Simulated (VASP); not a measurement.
## TiCo: single point with PBE

Crystal: TiCo.

```
Co Ti
1.0
     2.98611    0.00000    0.00000
     0.00000    2.98611    0.00000
     0.00000    0.00000    2.98611
Co Ti
1 1
Direct
  0.50000 0.50000 0.50000
  0.00000 0.00000 0.00000
```

```
Program             : VASP 6.6.1
Task                : single point
Functional          : PBE
Potentials or basis : VASP PAW PBE potentials, release 64 (Co, Ti_sv)
Cutoff              : 520 eV
k mesh              : 9 × 9 × 9
Occupations         : gaussian, width 0.026 eV
Spin                : collinear spin, ferromagnetic start
Starting moments    : [2.0, 1.0] μB
```

| Property | Result |
| --- | --- |
| Pressure | -1.0 GPa |
| Net moment | 0.83 μB per cell |
| Site moments | Co +0.92; Ti -0.03 μB |
| Valence electrons inside the program's atomic spheres | Co 8.29; Ti 10.29 |

Levels at points of the mesh, in eV from the Fermi level:
Spin up:
```
           k point  band 8  band 9  band 10  band 11  band 12  band 13  band 14  band 15
(0.00, 0.00, 0.00)   -1.90   -1.90    -1.90     0.46     0.46     2.63     2.63     2.63
```
Spin down:
| k point | band 6 | band 7 | band 8 | band 9 | band 10 | band 11 | band 12 | band 13 | band 14 | band 15 |
| --- | --- | --- | --- | --- | --- | --- | --- | --- | --- | --- |
| (0.00, 0.00, 0.00) | -3.55 | -3.55 | -1.37 | -1.37 | -1.37 | 0.99 | 0.99 | 2.74 | 2.74 | 2.74 |

It took 31 s on 1 thread of Intel(R) Xeon(R) Platinum 8488C (Sapphire Rapids), on a shared host, peak memory 0.17 GiB.
